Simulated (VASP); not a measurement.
Set up this calculation in VASP 6.6.1, as the native input.

| Item | Value |
| --- | --- |
| Task | single point |
| Functional | PBE |
| Potentials or basis | VASP PAW PBE potentials, release 64 (Ge_d) |
| Cutoff | 500 eV |
| k mesh | 7 × 7 × 7 |
| Occupations | fermi-dirac, width 0.05 eV |
| Spin | no spin polarisation |
| Dipole correction | no |
| Further INCAR settings | ALGO = Normal; EDIFF = 1e-06; NBANDS = 21 |

The structure of Ge lies in POSCAR:

```
Ge
1.0
    0.0000000000      2.8377960000      2.8377960000
    2.8377960000      0.0000000000      2.8377960000
    2.8377960000      2.8377960000      0.0000000000
Ge
2
Direct
    0.0000000000      0.0000000000      0.0000000000
    0.2500000000      0.2500000000      0.2500000000
```

These files were run (other wordings do the same):

INCAR

```
SYSTEM = Ge
PREC = Accurate
ENCUT = 500
EDIFF = 1E-6
ISMEAR = -1
SIGMA = 0.05
LREAL = .False.
LASPH = .True.
NELM = 120
ALGO = Normal
ISIF = 2
LWAVE = .False.
LCHARG = .True.
GGA = PE
LELF = .True.
LVHAR = .True.
NBANDS = 21
GGA_COMPAT = .False.
```

KPOINTS

```
regular mesh
0
Gamma
  7 7 7
  0 0 0
```

Potentials or basis: VASP PAW PBE potentials, release 64 (Ge_d).

Launch:

```bash
$ cat potpaw_PBE.64/Ge_d/POTCAR > POTCAR
$ mpirun -np 1 vasp_std > vasp.out
```

It gave:

* Pressure: 2.8 GPa
* Band gap on the k mesh: zero (filled and empty bands touch)

Caveat: semilocal functionals underestimate gaps, and a narrow one can read as zero.

Run time: 16 s on 1 thread of Intel Xeon 8259CL (shared host), peak memory 0.17 GiB.
